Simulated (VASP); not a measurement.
# La2O3 (P-3m1) in VASP: single point with PBE

Aim: the single point of La2O3 with PBE.

Program: VASP 6.6.1. These are calculated values, not measurements. Logs are shortened: lines on timing, memory, paths and dates and some standing lists are left out, and cuts for length are marked.

## Step 1: The cell of the first run

It takes space group P-3m1 (No. 164, trigonal). Conventional cell: a = 3.941 Å, b = 3.941 Å, c = 6.188 Å, α = 90.00°, β = 90.00°, γ = 120.00°. Within 3.1 Å of La (site symmetry 3m) lie 7 O at 2.37 to 2.74 Å. O (site symmetry 3m) has 4 La at 2.37 to 2.46 Å and 6 O at 2.90 to 3.16 Å within 3.2 Å. Within 3.6 Å of O (site symmetry -3m) lie 6 La at 2.74 Å and 6 O at 3.16 Å.

## Step 2: Single point, PBE

INCAR

```
PREC = Accurate
ENCUT = 520
EDIFF = 1E-6
ISMEAR = 0
SIGMA = 0.01
LREAL = Auto
LASPH = True
NELM = 100
ALGO = Normal
ISIF = 2
LWAVE = False
LCHARG = False
GGA = PE
NBANDS = 186
```

KPOINTS

```
regular mesh
0
Gamma
  1 1 1
```

POSCAR

```
La2O3
1.0
    7.8811453734     -0.0000000579      0.0000000000
   -3.9405726366      6.8252721332      0.0000000000
    0.0000000000      0.0000000000     12.3757188360
La O
16 24
Direct
    0.3333333334      0.1666666666      0.3763146076
    0.1666666666      0.3333333334      0.1236853924
    0.3333333334      0.1666666666      0.8763146076
    0.1666666666      0.3333333334      0.6236853924
    0.3333333334      0.6666666666      0.3763146076
    0.1666666666      0.8333333333      0.1236853924
    0.3333333334      0.6666666666      0.8763146076
    0.1666666666      0.8333333333      0.6236853924
    0.8333333333      0.1666666666      0.3763146076
    0.6666666666      0.3333333334      0.1236853924
    0.8333333333      0.1666666666      0.8763146076
    0.6666666666      0.3333333334      0.6236853924
    0.8333333333      0.6666666666      0.3763146076
    0.6666666666      0.8333333333      0.1236853924
    0.8333333333      0.6666666666      0.8763146076
    0.6666666666      0.8333333333      0.6236853924
    0.3333333334      0.1666666666      0.1773438614
    0.1666666666      0.3333333334      0.3226561386
    0.0000000000      0.0000000000      0.0000000000
    0.3333333334      0.1666666666      0.6773438614
    0.1666666666      0.3333333334      0.8226561386
    0.0000000000      0.0000000000      0.5000000000
    0.3333333334      0.6666666666      0.1773438614
    0.1666666666      0.8333333333      0.3226561386
    0.0000000000      0.5000000000      0.0000000000
    0.3333333334      0.6666666666      0.6773438614
    0.1666666666      0.8333333333      0.8226561386
    0.0000000000      0.5000000000      0.5000000000
    0.8333333333      0.1666666666      0.1773438614
    0.6666666666      0.3333333334      0.3226561386
    0.5000000000      0.0000000000      0.0000000000
    0.8333333333      0.1666666666      0.6773438614
    0.6666666666      0.3333333334      0.8226561386
    0.5000000000      0.0000000000      0.5000000000
    0.8333333333      0.6666666666      0.1773438614
    0.6666666666      0.8333333333      0.3226561386
    0.5000000000      0.5000000000      0.0000000000
    0.8333333333      0.6666666666      0.6773438614
    0.6666666666      0.8333333333      0.8226561386
    0.5000000000      0.5000000000      0.5000000000
```

Potentials or basis: VASP PAW PBE potentials, release 64 (La, O).

Command:

```
$ cat potpaw_PBE.64/La/POTCAR potpaw_PBE.64/O/POTCAR > POTCAR
$ mpirun -np 1 vasp_gam > vasp.out
```

OUTCAR:

```text
PREC = Accurate
   ENCUT = 520
   EDIFF = 1E-6
   ISMEAR = 0
   LREAL = Auto
   LASPH = True
   NELM = 100
   ISIF = 2
   GGA = PE

 ion  position               nearest neighbor table
   1  0.333  0.167  0.376-  30 2.37  24 2.37  18 2.37  17 2.46  34 2.74  40 2.74  22 2.74
   2  0.167  0.333  0.124-  23 2.37  29 2.37  17 2.37  18 2.46  25 2.74  19 2.74  37 2.74
   3  0.333  0.167  0.876-  33 2.37  27 2.37  21 2.37  20 2.46  31 2.74  37 2.74  19 2.74
   4  0.167  0.333  0.624-  26 2.37  32 2.37  20 2.37  21 2.46  28 2.74  22 2.74  40 2.74
   5  0.333  0.667  0.376-  18 2.37  36 2.37  24 2.37  23 2.46  40 2.74  34 2.74  28 2.74
   6  0.167  0.833  0.124-  17 2.37  35 2.37  23 2.37  24 2.46  25 2.74  19 2.74  31 2.74
[... 8 lines left out ...]
  15  0.833  0.667  0.876-  33 2.37  27 2.37  39 2.37  38 2.46  37 2.74  25 2.74  19 2.74
  16  0.667  0.833  0.624-  26 2.37  32 2.37  38 2.37  39 2.46  40 2.74  34 2.74  22 2.74
  17  0.333  0.167  0.177-  10 2.37   6 2.37   2 2.37   1 2.46
[... 30 lines left out ...]
 A1 = (   7.8811453734,  -0.0000000579,   0.0000000000)
 A2 = (  -3.9405726366,   6.8252721332,   0.0000000000)
 A3 = (   0.0000000000,   0.0000000000,  12.3757188360)

Analysis of symmetry for initial positions (statically):
=====================================================================
 Subroutine PRICEL returns following result:

  LATTYP: Found a hexagonal cell.
 ALAT       =     3.9405726875
 C/A-ratio  =     1.5702944492

  Lattice vectors:

 A1 = (   3.9405726875,  -0.0000000290,   0.0000000000)
 A2 = (  -1.9702863183,   3.4126360666,   0.0000000000)
 A3 = (   0.0000000000,   0.0000000000,   6.1878594180)

   8 primitive cells build up your supercell.

 Routine SETGRP: Setting up the symmetry group for a
 hexagonal supercell.

 Subroutine GETGRP returns: Found 12 space group operations
 (whereof 12 operations were pure point group operations)
 out of a pool of 24 trial point group operations.

The static configuration has the point symmetry D_3d.

Analysis of symmetry for dynamics (positions and initial velocities):
=====================================================================
 Subroutine PRICEL returns following result:

  LATTYP: Found a hexagonal cell.
 ALAT       =     3.9405726875
 C/A-ratio  =     1.5702944492

  Lattice vectors:

 A1 = (   3.9405726875,  -0.0000000290,   0.0000000000)
 A2 = (  -1.9702863183,   3.4126360666,   0.0000000000)
 A3 = (   0.0000000000,   0.0000000000,   6.1878594180)

   8 primitive cells build up your supercell.

 Routine SETGRP: Setting up the symmetry group for a
 hexagonal supercell.

 Subroutine GETGRP returns: Found 12 space group operations
[... 93 lines left out ...]
   POTIM  = 0.5000    time-step for ionic-motion
   TEBEG  =    0.0;   TEEND  =   0.0 temperature during run
   PSTRESS=    0.0 pullay stress
   NELECT =     320.0000    total number of electrons
   NUPDOWN=      -1.0000    fix difference up-down
   EMIN   =  10.00;   EMAX   =-10.00  energy-range for DOS
   EFERMI =   0.00;   METHOD = LEGACY
   ISMEAR =     0;   SIGMA  =   0.01  broadening in eV -4-tet -1-fermi 0-gaus
   EFERMI_NEDOS =   21; number of points for ismear=-14 and -15
   IALGO  =     38    algorithm
   IMIX   =      4    mixing-type and parameters
     AMIX     =   0.40;   BMIX     =  1.00
     AMIX_MAG =   1.60;   BMIX_MAG =  1.00
  volume/ion in A,a.u.               =      16.64       112.31
  Fermi-wavevector in a.u.,A,eV,Ry     =   1.282424  2.423430 22.376289  1.644611
  Thomas-Fermi vector in A             =   2.414736
   LORBIT       =      0    0 simple, 1 ext, 2 COOP (PROOUT), +10 PAW based schemes
   GGA     = PE    functional components
   LHFCALC =     F    Hartree Fock is set to
   AEXX    =    0.0000 exact exchange contribution
   IVDW    =     0    specifies the selected vdW correction
   LEPSILON=     F    determine dielectric tensor
   LRPA    =     F    only Hartree local field effects (RPA)
 non-spin polarized calculation
 Gauss-broadening in eV      SIGMA  =   0.01
  energy-cutoff  :      520.00
  volume of cell :      665.70
 maximum number of plane-waves:      8979
 NGX is ok and might be reduce to    60

 number of electron     319.9999903 magnetization

 Free energy of the ion-electron system (eV)
  ---------------------------------------------------
  ext. energy  EPLUGINS =         0.00000000
  ---------------------------------------------------
  free energy    TOTEN  =      -332.81935416 eV

  energy without entropy =     -332.81935416  energy(sigma->0) =     -332.81935416

 E-fermi :   5.9381     XC(G=0): -10.3731

 val. band max:        5.8415423359   @ k =   0.0000   0.0000   0.0000
 cond. band min:       9.6677722906   @ k =   0.0000   0.0000   0.0000
 fundamental gap:      3.8262299547
 Fermi energy:         5.9380979199

 k-point     1 :       0.0000    0.0000    0.0000
  band No.  band energies     occupation
      1     -24.0502      2.00000
      2     -23.9580      2.00000
      3     -23.9280      2.00000
      4     -23.8510      2.00000
      5     -23.8510      2.00000
      6     -23.8510      2.00000
[... 164 lines left out ...]
    171      10.4269      0.00000
    172      10.4269      0.00000
 [bands above 172 left out]

------------------------ aborting loop because EDIFF is reached ----------------------------------------

  FORCE on cell =-STRESS in cart. coord.  units (eV):
  Direction    XX          YY          ZZ          XY          YZ          ZX
  --------------------------------------------------------------------------------------
  -------------------------------------------------------------------------------------
  Total        4.1604341      4.1604341      0.8551633     -0.0000000      0.0000000      0.0000000
  in kB       10.0131215     10.0131215      2.0581636     -0.0000000      0.0000000      0.0000000
  external PRESSURE =       7.3614689 kB  Pullay stress =       0.0000000 kB

 VOLUME and BASIS-vectors are now :
 -----------------------------------------------------------------------------
  energy-cutoff  :      520.00
  volume of cell :      665.70
      direct lattice vectors                 reciprocal lattice vectors
     7.881145373 -0.000000058  0.000000000     0.126885111  0.073257152  0.000000000
    -3.940572637  6.825272133  0.000000000     0.000000001  0.146514305  0.000000000
     0.000000000  0.000000000 12.375718836     0.000000000  0.000000000  0.080803387

 POSITION                                       TOTAL-FORCE (eV/Angst)
 -----------------------------------------------------------------------------------
      1.97029      1.13755      4.65716        -0.000000      0.000000      0.015961
      0.00000      2.27509      1.53070        -0.000000      0.000000     -0.015961
      1.97029      1.13755     10.84502         0.000000     -0.000000      0.015961
      0.00000      2.27509      7.71856        -0.000000      0.000000     -0.015961
      0.00000      4.55018      4.65716         0.000000     -0.000000      0.015961
     -1.97029      5.68773      1.53070        -0.000000     -0.000000     -0.015961
[... 32 lines left out ...]
      1.97029      5.68773     10.18096        -0.000000      0.000000     -0.152176
      1.97029      3.41264      6.18786         0.000000     -0.000000     -0.000000
 -----------------------------------------------------------------------------------
    total drift:                                0.000004      0.000006     -0.000000

  FREE ENERGIE OF THE ION-ELECTRON SYSTEM (eV)
  ---------------------------------------------------
  free  energy   TOTEN  =      -332.8193541562 eV

  energy  without entropy=     -332.8193541562  energy(sigma->0) =     -332.81935416
```

stdout:

```text
POSCAR found type information on POSCAR LaO
 POSCAR found :  2 types and      40 ions
 scaLAPACK will be used
 LDA part: xc-table for (Slater+PW92), standard interpolation
 POSCAR, INCAR and KPOINTS ok, starting setup
 FFT: planning ... GRIDC
 FFT: planning ... GRID_SOFT
 FFT: planning ... GRID
 WAVECAR not read
 entering main loop
```

Run time: 12 min. Hardware: 1 thread of Intel Xeon Platinum 8259CL at 2.50GHz (Skylake/Cascade Lake), shared host; peak memory 0.71 GiB.

What came out:

```yaml
Free_energy: -332.8194 eV
Pressure: 0.7 GPa
Largest_force: 0.152 eV/Å
Band_gap_on_the_k_mesh: 3.83 eV
```

Forces in eV/Å, atoms in the order of the input:
```
La   0.000  0.000  0.016
La   0.000  0.000 -0.016
La   0.000  0.000  0.016
La   0.000  0.000 -0.016
La   0.000  0.000  0.016
La   0.000  0.000 -0.016
La   0.000  0.000  0.016
La   0.000  0.000 -0.016
La   0.000  0.000  0.016
La   0.000  0.000 -0.016
La   0.000  0.000  0.016
La   0.000  0.000 -0.016
La   0.000  0.000  0.016
La   0.000  0.000 -0.016
La   0.000  0.000  0.016
La   0.000  0.000 -0.016
O    0.000  0.000  0.152
O    0.000  0.000 -0.152
O    0.000  0.000  0.000
O    0.000  0.000  0.152
O    0.000  0.000 -0.152
O    0.000  0.000  0.000
O    0.000  0.000  0.152
O    0.000  0.000 -0.152
O    0.000  0.000  0.000
O    0.000  0.000  0.152
O    0.000  0.000 -0.152
O    0.000  0.000  0.000
O    0.000  0.000  0.152
O    0.000  0.000 -0.152
O    0.000  0.000  0.000
O    0.000  0.000  0.152
O    0.000  0.000 -0.152
O    0.000  0.000  0.000
O    0.000  0.000  0.152
O    0.000  0.000 -0.152
O    0.000  0.000  0.000
O    0.000  0.000  0.152
O    0.000  0.000 -0.152
O    0.000  0.000  0.000
```

Levels at points of the mesh, in eV from the valence-band top:
```
           k point  band 158  band 159  band 160  band 161  band 162  band 163
(0.00, 0.00, 0.00)      0.00      0.00      0.00      3.83      3.83      3.83
```

Caveat: the k points lie up to 0.92 Å⁻¹ apart; spin-orbit coupling is left out, which moves the levels of the heavy elements. A k mesh can miss the band edges.
